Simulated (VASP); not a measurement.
A run of VASP 6.6.1:

File POSCAR:

```
F
1.0
    2.7500000000     -1.6400000000      0.0000000000
    2.7500000000      1.6400000000      0.0000000000
   -1.5347200000      0.0000000000      7.1163900000
F
4
Direct
    0.9680000000      0.6020000000      0.0997000000
    0.3980000000      0.0320000000      0.4003000000
    0.0320000000      0.3980000000      0.9003000000
    0.6020000000      0.9680000000      0.5997000000
```

Contents of INCAR.step1:

```
PREC     = Accurate       # precision mode
ENCUT    = 520            # plane-wave cutoff, eV
ISMEAR   = 0              # smearing method
SIGMA    = 0.02           # smearing width, eV
LREAL    = F              # projectors in reciprocal space
LASPH    = T              # aspherical terms in the spheres
NELM     = 100            # most SCF steps
NBANDS   = 22             # bands
GGA      = PE             # functional
ALGO     = Normal         # electronic algorithm
EDIFF    = 1E-4           # SCF threshold, eV
LWAVE    = T              # write WAVECAR
LCHARG   = F              # write CHGCAR
```

The input INCAR.step2:

```
PREC     = Accurate       # precision mode
ENCUT    = 520            # plane-wave cutoff, eV
EDIFF    = 1E-6           # SCF threshold, eV
ISMEAR   = 0              # smearing method
SIGMA    = 0.02           # smearing width, eV
LREAL    = F              # projectors in reciprocal space
LASPH    = T              # aspherical terms in the spheres
NELM     = 100            # most SCF steps
ALGO     = Normal         # electronic algorithm
ISIF     = 2              # what is computed and relaxed
LWAVE    = F              # write WAVECAR
LCHARG   = F              # write CHGCAR
METAGGA  = R2SCAN         # meta-GGA
LMIXTAU  = T            
NBANDS   = 22             # bands
ISTART   = 1
```

File KPOINTS:

```
Automatic mesh
0
Gamma
  1 1 1
```

Potentials or basis: VASP PAW PBE potentials, release 64 (F).

The run is started by

```bash
$ cat potpaw_PBE.64/F/POTCAR > POTCAR
$ cp INCAR.step1 INCAR
$ mpirun -np 1 vasp_gam > vasp.out
$ cp INCAR.step2 INCAR
$ mpirun -np 1 vasp_gam > vasp.out
```

Hardware: 1 thread of Intel(R) Xeon(R) 6975P-C (Granite Rapids) (shared host).

Q: How long does it take, and how much memory?

A: It took 9.6 s on 1 thread of Intel(R) Xeon(R) 6975P-C (Granite Rapids), with other jobs on the host, peak memory 0.16 GiB. Counts: k points 1.
